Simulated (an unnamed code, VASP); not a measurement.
**One calculation of CaS, two programs**

INCAR

```
SYSTEM = CaS
  PREC = Accurate
  ENCUT = 500
  EDIFF = 1E-6
  ISMEAR = -1
  SIGMA = 0.05
  LREAL = .False.
  LASPH = .True.
  NELM = 120
  ALGO = Normal
  ISIF = 2
  LWAVE = .False.
  LCHARG = .True.
  GGA = PE
  LELF = .True.
  LVHAR = .True.
  NBANDS = 15
  GGA_COMPAT = .False.
```

File KPOINTS:

```
Automatic mesh
0
Gamma
  8 8 8
  0 0 0
```

The input POSCAR:

```
CaS
1.0
    0.0000000000      2.8045763709      2.8045763709
    2.8045763709      0.0000000000      2.8045763709
    2.8045763709      2.8045763709      0.0000000000
Ca S
1 1
Direct
    0.0000000000      0.0000000000      0.0000000000
    0.5000000000      0.5000000000      0.5000000000
```

Contents of input.yaml:

```yaml
crystal:
  lattice:
    - [0.0, 2.8045763709, 2.8045763709]
    - [2.8045763709, 0.0, 2.8045763709]
    - [2.8045763709, 2.8045763709, 0.0]
  atoms:
    - { symbol: Ca, position: [0.0, 0.0, 0.0] }
    - { symbol: S, position: [0.5, 0.5, 0.5] }
kpoints:
  mp_grid: { grid: [8, 8, 8] }
scf:
  occupations: { method: fermi_dirac, width: 0.05 }
hamiltonian:
  xc: pbe
  pseudopotentials: { kind: all_electron, lapw: { basis_error: 0.0005 } }
output:
  forces: true
  stress: true
  eigenvalues: true
```

Change from the starting cell: volume scaled by 0.96.

Alike in both runs: task single point; functional PBE; k mesh 8 × 8 × 8; occupations fermi-dirac, width 0.05 eV; no spin polarisation.

|  | VASP | unnamed code |
| --- | --- | --- |
| version | VASP 6.6.1 | unnamed code |
| potentials or method | VASP PAW PBE potentials, release 64 (Ca_sv, S), cutoff 500 eV | all-electron LAPW, scalar-relativistic |

|  | VASP | unnamed code | unnamed code less VASP |
| --- | --- | --- | --- |
| gap on the k mesh at the Fermi level (eV) | 2.25 | 2.25 | +0.007 |
| least direct gap on the mesh (eV) | 3.08 | 3.09 | +0.007 |
| pressure (GPa) | 3.7 | 3.5 | -0.19 |

The unnamed code ran all-electron here, and VASP with PAW potentials.

Cost of the runs:

- unnamed code: 3.9 s of wall time on 1 thread of an Arm Neoverse V1, started by `dft run input.yaml --threads 1 --pin off --max-ram 3072MiB --backend cpu --events-out ev --progress --plain --runs-dir out`.

Each time is that of a single run on a shared host, so it is rough. A time includes anything else that the run computed. The unnamed code was a development build.
